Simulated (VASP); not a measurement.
# Ca (Im-3m) in VASP: notebook

Ca is run at these levels: PBE; tasks: single point.

Everything below comes from runs of VASP 6.6.1. Logs are shortened: lines on timing, memory, paths and dates and some standing lists are left out, and cuts for length are marked.

## Step 1: The cell of the first run

The structure is cubic, space group Im-3m (No. 229). The conventional cell has a = 4.443 Å, b = 4.443 Å, c = 4.443 Å, α = 90.00°, β = 90.00°, γ = 90.00°. Within 5.1 Å of Ca (site symmetry m-3m) lie 14 Ca at 3.85 to 4.44 Å.

This isn't the form of Ca at room conditions, which is fcc.

## Step 2: Single point, PBE

The input, INCAR:

```
SYSTEM = Ca
PREC = Accurate ; ENCUT = 520
EDIFF = 1E-6 ; ISMEAR = -1
SIGMA = 0.06122561905347299 ; LREAL = .FALSE.
LASPH = .TRUE. ; NELM = 80
ALGO = Normal ; ISIF = 2
LWAVE = .FALSE. ; LCHARG = .FALSE.
GGA = PE ; NBANDS = 11
```

The input, KPOINTS:

```
Automatic mesh
0
G
  12 12 12
  0 0 0
```

The input, POSCAR:

```
Ca
1.0
   -2.2213166310      2.2213166310      2.2213166310
    2.2213166310     -2.2213166310      2.2213166310
    2.2213166310      2.2213166310     -2.2213166310
Ca
1
Direct
    0.0000000000      0.0000000000      0.0000000000
```

Potentials or basis: VASP PAW PBE potentials, release 64 (Ca_sv).

On the command line:

```sh
$ cat potpaw_PBE.64/Ca_sv/POTCAR > POTCAR
$ mpirun -np 1 vasp_std > vasp.out
```

OUTCAR:

```text
SYSTEM = Ca
   PREC = Accurate
   ENCUT = 520
   EDIFF = 1E-6
   ISMEAR = -1
   LREAL = .FALSE.
   LASPH = .TRUE.
   NELM = 80
   ISIF = 2
   GGA = PE

 ion  position               nearest neighbor table
   1  0.000  0.000  0.000-

  LATTYP: Found a body centered cubic cell.
 ALAT       =     4.4426332620

  Lattice vectors:

 A1 = (  -2.2213166310,   2.2213166310,   2.2213166310)
 A2 = (   2.2213166310,  -2.2213166310,   2.2213166310)
 A3 = (   2.2213166310,   2.2213166310,  -2.2213166310)

Analysis of symmetry for initial positions (statically):
=====================================================================
 Subroutine PRICEL returns:
 Original cell was already a primitive cell.

 Routine SETGRP: Setting up the symmetry group for a
 body centered cubic supercell.

 Subroutine GETGRP returns: Found 48 space group operations
 (whereof 48 operations were pure point group operations)
 out of a pool of 48 trial point group operations.

The static configuration has the point symmetry O_h .

Analysis of symmetry for dynamics (positions and initial velocities):
=====================================================================
 Subroutine PRICEL returns:
 Original cell was already a primitive cell.

 Routine SETGRP: Setting up the symmetry group for a
 body centered cubic supercell.

 Subroutine GETGRP returns: Found 48 space group operations
 (whereof 48 operations were pure point group operations)
 out of a pool of 48 trial point group operations.

The dynamic configuration has the point symmetry O_h .

 Subroutine INISYM returns: Found 48 space group operations
 (whereof 48 operations are pure point group operations),
 and found     1 'primitive' translations

----------------------------------------------------------------------------------------

                                     Primitive cell

  volume of cell :      43.8421

  direct lattice vectors                    reciprocal lattice vectors
    -2.221316631  2.221316631  2.221316631     0.000000000  0.225091728  0.225091728
     2.221316631 -2.221316631  2.221316631     0.225091728  0.000000000  0.225091728
     2.221316631  2.221316631 -2.221316631     0.225091728  0.225091728  0.000000000

  length of vectors
     3.847433265  3.847433265  3.847433265     0.318327775  0.318327775  0.318327775

  position of ions in fractional coordinates (direct lattice)
     0.000000000  0.000000000  0.000000000

  ion indices of the primitive-cell ions
   primitive index   ion index
                 1           1

----------------------------------------------------------------------------------------

 KPOINTS: Automatic mesh

Automatic generation of k-mesh.
 Grid dimensions read from file:
 generate k-points for:   12   12   12

 Generating k-lattice:

  Cartesian coordinates                     Fractional coordinates (reciprocal lattice)
     0.000000000  0.018757644  0.018757644     0.083333333  0.000000000  0.000000000
     0.018757644  0.000000000  0.018757644     0.000000000  0.083333333  0.000000000
     0.018757644  0.018757644  0.000000000     0.000000000  0.000000000  0.083333333

  Length of vectors
     0.026527315  0.026527315  0.026527315

  Shift w.r.t. Gamma in fractional coordinates (k-lattice)
     0.000000000  0.000000000  0.000000000

 Subroutine IBZKPT returns following result:
 ===========================================

 Found     72 irreducible k-points:

 Following reciprocal coordinates:
            Coordinates               Weight
  0.000000  0.000000  0.000000      1.000000
  0.083333  0.000000  0.000000     12.000000
  0.166667  0.000000  0.000000     12.000000
  0.250000  0.000000  0.000000     12.000000
  0.333333  0.000000  0.000000     12.000000
  0.416667  0.000000  0.000000     12.000000
[... 16 lines left out ...]
  0.333333  0.083333  0.083333     24.000000
  0.416667  0.083333  0.083333     12.000000
 [... further k-points ...]
   k-points           NKPTS =     72   k-points in BZ     NKDIM =     72   number of bands    NBANDS=     11
   number of dos      NEDOS =    301   number of ions     NIONS =      1
   total plane-waves  NPLWV =  27000
   dimension x,y,z NGX =    30 NGY =   30 NGZ =   30
   dimension x,y,z NGXF=    60 NGYF=   60 NGZF=   60
   ions per type =               1
   NGX,Y,Z   is equivalent  to a cutoff of  12.96, 12.96, 12.96 a.u.
   NGXF,Y,Z  is equivalent  to a cutoff of  25.93, 25.93, 25.93 a.u.
 SYSTEM =  Ca
   PREC   = accura    normal or accurate (medium, high low for compatibility)
   ISTART =      0    job   : 0-new  1-cont  2-samecut
   ICHARG =      2    charge: 1-file 2-atom 10-const
   ISPIN  =      1    spin polarized calculation?
   LNONCOLLINEAR =      F non collinear calculations
   LSORBIT =      F    spin-orbit coupling
   LASPH  =      T    aspherical Exc in radial PAW
   ENCUT  =  520.0 eV  38.22 Ry    6.18 a.u.   7.15  7.15  7.15*2*pi/ulx,y,z
   NELM   =     80;   NELMIN=  2; NELMDL= -5     # of ELM steps
   EDIFF  = 0.1E-05   stopping-criterion for ELM
   LREAL  =      F    real-space projection
   EDIFFG = 0.1E-04   stopping-criterion for IOM
   NSW    =      0    number of steps for IOM
   IBRION =     -1    ionic relax: 0-MD 1-quasi-New 2-CG
   NFREE  =      0    steps in history (QN), initial steepest desc. (CG)
   ISIF   =      2    stress and relaxation
   ISYM   =      2    0-nonsym 1-usesym 2-fastsym
   POTIM  = 0.5000    time-step for ionic-motion
   TEBEG  =    0.0;   TEEND  =   0.0 temperature during run
   PSTRESS=    0.0 pullay stress
   NELECT =      10.0000    total number of electrons
   NUPDOWN=      -1.0000    fix difference up-down
   EMIN   =  10.00;   EMAX   =-10.00  energy-range for DOS
   EFERMI =   0.00;   METHOD = LEGACY
   ISMEAR =    -1;   SIGMA  =   0.06  broadening in eV -4-tet -1-fermi 0-gaus
   EFERMI_NEDOS =   21; number of points for ismear=-14 and -15
   IALGO  =     38    algorithm
   IMIX   =      4    mixing-type and parameters
     AMIX     =   0.40;   BMIX     =  1.00
     AMIX_MAG =   1.60;   BMIX_MAG =  1.00
  volume/ion in A,a.u.               =      43.84       295.86
  Fermi-wavevector in a.u.,A,eV,Ry     =   1.000256  1.890209 13.612785  1.000511
  Thomas-Fermi vector in A             =   2.132600
   LORBIT       =      0    0 simple, 1 ext, 2 COOP (PROOUT), +10 PAW based schemes
   GGA     = PE    functional components
   LHFCALC =     F    Hartree Fock is set to
   AEXX    =    0.0000 exact exchange contribution
   IVDW    =     0    specifies the selected vdW correction
   LEPSILON=     F    determine dielectric tensor
   LRPA    =     F    only Hartree local field effects (RPA)
 non-spin polarized calculation
  energy-cutoff  :      520.00
  volume of cell :       43.84
 maximum number of plane-waves:      1205
 NGX is ok and might be reduce to    30

 number of electron      10.0000003 magnetization

 Free energy of the ion-electron system (eV)
  ---------------------------------------------------
  ext. energy  EPLUGINS =         0.00000000
  ---------------------------------------------------
  free energy    TOTEN  =        -1.91924366 eV

  energy without entropy =       -1.89855992  energy(sigma->0) =       -1.90890179

 E-fermi :   1.8645     XC(G=0):  -7.6182

 val. band max:        1.8572648187   @ k =  -0.4167   0.5000   0.3333
 cond. band min:       1.8659617295   @ k =  -0.4167  -0.4167   0.0833
 fundamental gap:      0.0086969109
 Fermi energy:         1.8644993680

 k-point     1 :       0.0000    0.0000    0.0000
  band No.  band energies     occupation
      1     -40.2928      2.00000
      2     -21.2126      2.00000
      3     -21.2126      2.00000
      4     -21.2126      2.00000
      5      -2.1412      2.00000
      6       4.0985      0.00000
      7       4.0985      0.00000
      8       4.0985      0.00000
      9       5.1121      0.00000
     10       5.1121      0.00000
     11      11.8687      0.00000

 k-point     2 :       0.0833    0.0000    0.0000
  band No.  band energies     occupation
      1     -40.2920      2.00000
      2     -21.2209      2.00000
      3     -21.2154      2.00000
      4     -21.2126      2.00000
      5      -2.0195      2.00000
      6       4.0242      0.00000
      7       4.0509      0.00000
      8       4.1890      0.00000
      9       5.0263      0.00000
     10       5.1144      0.00000
     11      11.6876      0.00000

 k-point     3 :       0.1667    0.0000    0.0000
  band No.  band energies     occupation
      1     -40.2897      2.00000
      2     -21.2434      2.00000
      3     -21.2230      2.00000
      4     -21.2125      2.00000
      5      -1.6622      2.00000
      6       3.8280      0.00000
      7       3.8330      0.00000
      8       4.4534      0.00000
      9       4.9157      0.00000
     10       5.1296      0.00000
     11      10.7989      0.00000

 k-point     4 :       0.2500    0.0000    0.0000
  band No.  band energies     occupation
      1     -40.2866      2.00000
      2     -21.2740      2.00000
      3     -21.2333      2.00000
      4     -21.2124      2.00000
      5      -1.0945      2.00000
      6       3.3856      0.00000
      7       3.5952      0.00000
      8       4.8679      0.00000
      9       4.9349      0.00000
     10       5.1740      0.00000
     11       9.4182      0.00000
[... 239 lines left out ...]
 k-point    22 :       0.2500    0.0833    0.0833
  band No.  band energies     occupation
      1     -40.2829      2.00000
      2     -21.3055      2.00000
      3     -21.2433      2.00000
      4     -21.2196      2.00000
      5      -0.1524      2.00000
      6       2.8005      0.00000
      7       3.1747      0.00000
      8       5.0862      0.00000
      9       5.2744      0.00000
     10       5.6005      0.00000
     11       8.0023      0.00000

 k-point    23 :       0.3333    0.0833    0.0833
  band No.  band energies     occupation
      1     -40.2809      2.00000
      2     -21.3205      2.00000
      3     -21.2543      2.00000
      4     -21.2200      2.00000
      5       0.6445      2.00000
      6       2.2692      0.00269
      7       3.0384      0.00000
      8       5.1090      0.00000
      9       5.3504      0.00000
     10       6.0604      0.00000
     11       7.0533      0.00000

 k-point    24 :       0.4167    0.0833    0.0833
  band No.  band energies     occupation
      1     -40.2802      2.00000
      2     -21.3258      2.00000
      3     -21.2585      2.00000
      4     -21.2201      2.00000
      5       1.2056      1.99996
      6       1.8297      1.27658
      7       2.9917      0.00000
      8       5.0925      0.00000
      9       5.3805      0.00000
     10       6.2775      0.00000
     11       6.7250      0.00000

 [... further k-points ...]

------------------------ aborting loop because EDIFF is reached ----------------------------------------

  FORCE on cell =-STRESS in cart. coord.  units (eV):
  Direction    XX          YY          ZZ          XY          YZ          ZX
  --------------------------------------------------------------------------------------
  -------------------------------------------------------------------------------------
  Total       -0.1655750     -0.1655750     -0.1655750      0.0000000      0.0000000     -0.0000000
  in kB       -6.0508151     -6.0508151     -6.0508151      0.0000000      0.0000000     -0.0000000
  external PRESSURE =      -6.0508151 kB  Pullay stress =       0.0000000 kB

 VOLUME and BASIS-vectors are now :
 -----------------------------------------------------------------------------
  energy-cutoff  :      520.00
  volume of cell :       43.84
      direct lattice vectors                 reciprocal lattice vectors
    -2.221316631  2.221316631  2.221316631     0.000000000  0.225091728  0.225091728
     2.221316631 -2.221316631  2.221316631     0.225091728  0.000000000  0.225091728
     2.221316631  2.221316631 -2.221316631     0.225091728  0.225091728  0.000000000

 POSITION                                       TOTAL-FORCE (eV/Angst)
 -----------------------------------------------------------------------------------
      0.00000      0.00000      0.00000         0.000000      0.000000     -0.000000
 -----------------------------------------------------------------------------------
    total drift:                               -0.000000     -0.000000      0.000000

  FREE ENERGIE OF THE ION-ELECTRON SYSTEM (eV)
  ---------------------------------------------------
  free  energy   TOTEN  =        -1.9192436556 eV

  energy  without entropy=       -1.8985599223  energy(sigma->0) =       -1.90890179
```

It took 13 s on 1 thread of Intel Xeon 6975P-C (Granite Rapids), shared host; peak memory 0.18 GiB.

What came out:

```
Free energy            : -1.9192 eV
Pressure               : -0.6 GPa
Band gap on the k mesh : zero (bands 5 and 6 overlap by 0.40 eV)
```

Levels at points of the mesh, in eV from the Fermi level:
```csv
k point,band 1,band 2,band 3,band 4,band 5,band 6,band 7,band 8,band 9,band 10
"(0.00, 0.00, 0.00)",-42.16,-23.08,-23.08,-23.08,-4.01,2.23,2.23,2.23,3.25,3.25
"(0.50, 0.00, 0.00)",-42.14,-23.20,-23.12,-23.08,-0.89,-0.06,1.32,3.14,3.51,4.23
"(0.50, 0.50, 0.50)",-42.14,-23.17,-23.17,-23.17,0.08,0.08,3.77,3.77,3.77,4.01
```

## Step 3: Single point, PBE

The input, INCAR:

```
PREC     = Accurate       # precision mode
ENCUT    = 520            # plane-wave cutoff, eV
EDIFF    = 1E-6           # SCF threshold, eV
ISMEAR   = -1             # smearing method
SIGMA    = 0.06122561905347299 # smearing width, eV
LREAL    = F              # projectors in reciprocal space
LASPH    = T              # aspherical terms in the spheres
NELM     = 60             # most SCF steps
ALGO     = Normal         # electronic algorithm
ISIF     = 2              # what is computed and relaxed
LWAVE    = F              # write WAVECAR
LCHARG   = T              # write CHGCAR
GGA      = PE             # functional
LELF     = T              # ELF
LVHAR    = T            
NBANDS   = 11             # bands
```

The input, KPOINTS:

```
Automatic mesh
0
Gamma
  12 12 12
```

POSCAR is that of step 2.

Potentials or basis: VASP PAW PBE potentials, release 64 (Ca_sv).

On the command line:

```sh
$ cat potpaw_PBE.64/Ca_sv/POTCAR > POTCAR
$ mpirun -np 1 vasp_std > vasp.out
```

Run time: 16 s. Hardware: 1 thread of Intel Xeon 6975P-C (Granite Rapids), shared host; peak memory 0.18 GiB.

It converged, with:

| Quantity | Value |
| --- | --- |
| Free energy | -1.9192 eV |
| Pressure | -0.6 GPa |
| Band gap on the k mesh | zero (bands 5 and 6 overlap by 0.40 eV) |

Levels at points of the mesh, in eV from the Fermi level:
```csv
k point,band 3,band 4,band 5,band 6,band 7,band 8
"(0.00, 0.00, 0.00)",-23.08,-23.08,-4.01,2.23,2.23,2.23
"(0.50, 0.00, 0.00)",-23.12,-23.08,-0.89,-0.06,1.32,3.14
"(0.50, 0.50, 0.50)",-23.17,-23.17,0.08,0.08,3.77,3.77
```

## Step 4: Single point, PBE

This run uses another cell than the first one, of 44.69 Å³/atom.

The input, INCAR:

```
SYSTEM = Ca
PREC     = Accurate       ! precision mode
ENCUT    = 520            ! plane-wave cutoff, eV
EDIFF    = 1E-7           ! SCF threshold, eV
ISMEAR   = -1             ! smearing method
SIGMA    = 0.06122561905347299 ! smearing width, eV
LREAL    = .FALSE.        ! projectors in reciprocal space
LASPH    = .TRUE.         ! aspherical terms in the spheres
NELM     = 80             ! most SCF steps
ALGO     = Normal         ! electronic algorithm
ISIF     = 2              ! what is computed and relaxed
LWAVE    = .FALSE.        ! write WAVECAR
LCHARG   = .TRUE.         ! write CHGCAR
GGA      = PE             ! functional
LELF     = .TRUE.         ! ELF
LVHAR    = .TRUE.       
NBANDS   = 11             ! bands
```

The input, KPOINTS:

```
regular mesh
0
G
  12 12 12
  0 0 0
```

The input, POSCAR:

```
Ca
1.0
   -2.2354655260      2.2354655260      2.2354655260
    2.2354655260     -2.2354655260      2.2354655260
    2.2354655260      2.2354655260     -2.2354655260
Ca
1
Direct
    0.0000000000      0.0000000000      0.0000000000
```

On the command line:

```sh
$ cat potpaw_PBE.64/Ca_sv/POTCAR > POTCAR
$ mpirun -np 1 vasp_std > vasp.out
```

It took 17 s on 1 thread of Intel Xeon 6975P-C (Granite Rapids), shared host; peak memory 0.18 GiB.

The run converged. Its results:

```yaml
Free_energy: -1.9154 eV
Pressure: -0.9 GPa
Band_gap_on_the_k_mesh: zero (bands 5 and 6 overlap by 0.41 eV)
```

Levels at points of the mesh, in eV from the Fermi level:
```csv
k point,band 1,band 2,band 3,band 4,band 5,band 6,band 7,band 8,band 9,band 10
"(0.00, 0.00, 0.00)",-42.20,-23.12,-23.12,-23.12,-3.97,2.21,2.21,2.21,3.20,3.20
"(0.50, 0.00, 0.00)",-42.19,-23.24,-23.16,-23.12,-0.88,-0.08,1.31,3.09,3.45,4.15
"(0.50, 0.50, 0.50)",-42.18,-23.21,-23.21,-23.21,0.10,0.10,3.69,3.69,3.69,3.94
```

## Step 5: Single point, PBE

This run uses another cell than the first one, of 44.69 Å³/atom.

The input, INCAR:

```
  ALGO = Normal
  EDIFF = 1E-7
  ENCUT = 520
  GGA = PE
  ISIF = 2
  ISMEAR = -1
  LASPH = True
  LCHARG = True
  LELF = True
  LREAL = False
  LVHAR = True
  LWAVE = False
  NBANDS = 11
  NELM = 80
  PREC = Accurate
  SIGMA = 0.06122561905347299
```

The input, KPOINTS:

```
k-points
0
Gamma
  12 12 12
```

POSCAR is that of step 4.

On the command line:

```sh
$ cat potpaw_PBE.64/Ca_sv/POTCAR > POTCAR
$ mpirun -np 1 vasp_std > vasp.out
```

Wall time 17 s (1 thread of Intel Xeon 6975P-C (Granite Rapids), shared host); peak memory 0.18 GiB.

It converged, with:

```
Free energy            : -1.9154 eV
Pressure               : -0.9 GPa
Band gap on the k mesh : zero (bands 5 and 6 overlap by 0.41 eV)
```

Levels at points of the mesh, in eV from the Fermi level:
```
           k point  band 2  band 3  band 4  band 5  band 6  band 7  band 8  band 9
(0.00, 0.00, 0.00)  -23.12  -23.12  -23.12   -3.97    2.21    2.21    2.21    3.20
(0.50, 0.00, 0.00)  -23.24  -23.16  -23.12   -0.88   -0.08    1.31    3.09    3.45
(0.50, 0.50, 0.50)  -23.21  -23.21  -23.21    0.10    0.10    3.69    3.69    3.69
```

## Step 6: Single point, PBE

This run uses another cell than the first one, of 39.63 Å³/atom.

The input, INCAR:

```
ALGO = Normal
EDIFF = 1E-7
ENCUT = 520
GGA = PE
ISIF = 2
ISMEAR = -1
LASPH = True
LCHARG = True
LELF = True
LREAL = False
LVHAR = True
LWAVE = False
NBANDS = 11
NELM = 60
PREC = Accurate
SIGMA = 0.06122561905347299
```

The input, KPOINTS:

```
k-points
0
Gamma
  18 18 18
```

The input, POSCAR:

```
Ca
1.0
   -2.1477083533      2.1477083533      2.1477083533
    2.1477083533     -2.1477083533      2.1477083533
    2.1477083533      2.1477083533     -2.1477083533
Ca
1
Direct
    0.0000000000      0.0000000000      0.0000000000
```

Potentials or basis: VASP PAW PBE potentials, release 64 (Ca_sv).

On the command line:

```sh
$ cat potpaw_PBE.64/Ca_sv/POTCAR > POTCAR
$ mpirun -np 1 vasp_std > vasp.out
```

Run time: 30 s. Hardware: 1 thread of Intel Xeon 6975P-C (Granite Rapids), shared host; peak memory 0.21 GiB.

Results (log left out):

```
Free energy            : -1.9137 eV
Pressure               : 1.1 GPa
Band gap on the k mesh : zero (bands 5 and 6 overlap by 0.30 eV)
```

Levels at points of the mesh, in eV from the Fermi level:
| k point | band 1 | band 2 | band 3 | band 4 | band 5 | band 6 | band 7 | band 8 | band 9 | band 10 |
| --- | --- | --- | --- | --- | --- | --- | --- | --- | --- | --- |
| (0.00, 0.00, 0.00) | -41.91 | -22.82 | -22.82 | -22.82 | -4.19 | 2.38 | 2.38 | 2.38 | 3.51 | 3.51 |
| (0.50, 0.00, 0.00) | -41.89 | -22.99 | -22.88 | -22.82 | -0.95 | 0.03 | 1.35 | 3.42 | 3.81 | 4.63 |
| (0.50, 0.50, 0.50) | -41.88 | -22.94 | -22.94 | -22.94 | -0.03 | -0.03 | 4.18 | 4.18 | 4.18 | 4.39 |

[end of part 1 of 2]
